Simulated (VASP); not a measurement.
## Nd2Y2Cl: single point with PBE

Crystal: Nd2Y2Cl.

```
CELL_PARAMETERS angstrom
5.74083 0.00000 0.00000
-2.87042 4.97171 0.00000
0.00000 0.00000 6.45380
ATOMIC_POSITIONS crystal
Nd 0.33333 0.66667 0.50000
Nd 0.00000 0.00000 0.00000
Y 0.00000 0.00000 0.50000
Y 0.33333 0.66667 0.00000
Cl 0.66667 0.33333 0.50000
```

The cell was built from a structure type or drawn by symmetry, and may not be a known phase.

```yaml
Program: VASP 6.6.1
Task: single point
Functional: PBE
Potentials_or_basis: VASP PAW PBE potentials, release 64 (Nd_3, Y_sv, Cl), 4f in core
Cutoff: 500 eV
k_mesh: 4 × 4 × 3
Occupations: gaussian, width 0.2 eV
Spin: no spin polarisation
```

* Pressure: 0.3 GPa
* Band gap on the k mesh: zero (an odd number of electrons rules out a gap without spin polarisation)

Stress tensor (GPa, compression positive):
```
0.38 0.00 0.00
0.00 0.38 0.00
0.00 0.00 0.18
```

Levels at points of the mesh, in eV from the Fermi level:
```
           k point  band 21  band 22  band 23  band 24  band 25  band 26  band 27  band 28  band 29  band 30
(0.00, 0.00, 0.00)    -3.12    -0.95    -0.95    -0.78    -0.42     0.14     0.67     0.67     1.10     1.10
(0.50, 0.00, 0.00)    -1.76    -1.38    -1.35    -0.59    -0.49     0.08     0.12     0.15     0.27     0.79
```

Wall time 41 s on 1 thread of Intel(R) Xeon(R) 6975P-C (Granite Rapids), with other jobs on the host, peak memory 0.3 GiB.

Caveat: spin-orbit coupling is left out, which moves the levels of the heavy elements; the 4f electrons are frozen in the core, so they carry no moment and show no levels; an odd number of electrons without spin polarisation forces a metal; a magnetic or distorted state may lie lower; the run has no spin polarisation. Spin polarisation is off, so any magnetic state and its effect on volume and gap are missing.
